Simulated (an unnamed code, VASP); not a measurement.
One calculation of SiC20, two programs

The input INCAR:

```
SYSTEM = SiC20
PREC = Accurate
ENCUT = 520
EDIFF = 1E-7
ISMEAR = 0
SIGMA = 0.1
LREAL = Auto
LASPH = .True.
NELM = 60
ALGO = Normal
ISIF = 2
LWAVE = .False.
LCHARG = .False.
LDIPOL = .True.
IDIPOL = 3
DIPOL = 0.5 0.5 0.306
GGA = PE
IVDW = 12
NBANDS = 58
```

Contents of KPOINTS:

```
Automatic mesh
0
Gamma
  6 4 1
  0 0 0
```

POSCAR

```
SiC20
1.0
    4.9300510483      0.0000000000      0.0000000000
   -1.2325127621      7.0736882673      0.0000000000
    0.0000000000      0.0000000000     22.1293523549
C Si
20 1
Direct
    0.3858166895      0.5432667578      0.1807554029
    0.8858166895      0.5432667578      0.1807554029
    0.2722014076      0.0888056305      0.2267404590
    0.7722014076      0.0888056305      0.2267404590
    0.4009962183      0.6039848731      0.2420688497
    0.9009962183      0.6039848731      0.2420688497
    0.0297911243      0.1191644973      0.2573972018
    0.5297911243      0.1191644973      0.2573972018
    0.1585861258      0.6343445031      0.2727255152
    0.6585861258      0.6343445031      0.2727255152
    0.0461074868      0.1844301691      0.3199090572
    0.5461074868      0.1844301691      0.3199090572
    0.1537589873      0.6150359018      0.3368154657
    0.6537589873      0.6150359018      0.3368154657
    0.3084764848      0.2339064522      0.3480645378
    0.8084764848      0.2339064522      0.3480645378
    0.3880568074      0.5522270554      0.3629961795
    0.8880568074      0.5522270554      0.3629961795
    0.3445502047      0.3782016492      0.3944694004
    0.8445502047      0.3782016492      0.3944694004
    0.7195502047      0.8782016492      0.5481114928
```

Input for the unnamed code:

```yaml
crystal:
  lattice:
    - [4.9300510483, 0.0, 0.0]
    - [-1.2325127621, 7.0736882673, 0.0]
    - [0.0, 0.0, 22.1293523549]
  atoms:
    - { symbol: C, position: [0.3858166895, 0.5432667578, 0.1807554029] }
    - { symbol: C, position: [0.8858166895, 0.5432667578, 0.1807554029] }
    - { symbol: C, position: [0.2722014076, 0.0888056305, 0.226740459] }
    - { symbol: C, position: [0.7722014076, 0.0888056305, 0.226740459] }
    - { symbol: C, position: [0.4009962183, 0.6039848731, 0.2420688497] }
    - { symbol: C, position: [0.9009962183, 0.6039848731, 0.2420688497] }
    - { symbol: C, position: [0.0297911243, 0.1191644973, 0.2573972018] }
    - { symbol: C, position: [0.5297911243, 0.1191644973, 0.2573972018] }
    - { symbol: C, position: [0.1585861258, 0.6343445031, 0.2727255152] }
    - { symbol: C, position: [0.6585861258, 0.6343445031, 0.2727255152] }
    - { symbol: C, position: [0.0461074868, 0.1844301691, 0.3199090572] }
    - { symbol: C, position: [0.5461074868, 0.1844301691, 0.3199090572] }
    - { symbol: C, position: [0.1537589873, 0.6150359018, 0.3368154657] }
    - { symbol: C, position: [0.6537589873, 0.6150359018, 0.3368154657] }
    - { symbol: C, position: [0.3084764848, 0.2339064522, 0.3480645378] }
    - { symbol: C, position: [0.8084764848, 0.2339064522, 0.3480645378] }
    - { symbol: C, position: [0.3880568074, 0.5522270554, 0.3629961795] }
    - { symbol: C, position: [0.8880568074, 0.5522270554, 0.3629961795] }
    - { symbol: C, position: [0.3445502047, 0.3782016492, 0.3944694004] }
    - { symbol: C, position: [0.8445502047, 0.3782016492, 0.3944694004] }
    - { symbol: Si, position: [0.7195502047, 0.8782016492, 0.5481114928] }
basis:
  ecutwfc: 420
kpoints:
  mp_grid: { grid: [6, 4, 1] }
hamiltonian:
  xc: pbe
  pseudopotentials: { kind: paw, paw: { folder: soft_1 } }
  dispersion: d3bj
scf:
  occupations: { method: gaussian, width: 0.1 }
output:
  forces: true
  eigenvalues: true
  write_density: true
  write_potential: true
  elf: true
  volumetric_format: npy
efield:
  axis: 3
  dipole_correction: true
  ramp_width: 0.04
```

Alike in both runs: task single point; functional PBE; dispersion D3(BJ); k mesh 6 × 4 × 1; occupations gaussian, width 0.1 eV; no spin polarisation.

|  | VASP | unnamed code |
| --- | --- | --- |
| version | VASP 6.6.1 | unnamed code |
| potentials or method | VASP PAW PBE potentials, release 64 (C, Si) | scalar-relativistic, plane waves, PAW |
| plane-wave cutoff (eV) | 520 | 420 |
| valence electrons in the cell | 84 | 84 |

```csv
,VASP,unnamed code,unnamed code less VASP
gap on the k mesh at the Fermi level (eV),none,none,-
rms of the force components (eV/Å),0.735,0.745,+0.0102
```

Atom by atom the forces differ by 0.020 eV/Å (rms over components). A gap of «none» marks a metal or a gap that the smearing closes. The unnamed code's warnings: vacuum below fermi, xc potential rough in thin density.

How long it took:

- unnamed code: 54 s of wall time on 4 threads of an Intel Xeon Platinum 8488C (Sapphire Rapids), started by `dft run input.yaml --threads 4 --pin off --max-ram 12288MiB --backend cpu --events-out ev --progress --plain --runs-dir out`.

Each run was timed once on a shared host, so it is rough. A run may also have computed things that aren't shown. The unnamed code was a development build. These times show the scale of the cost.
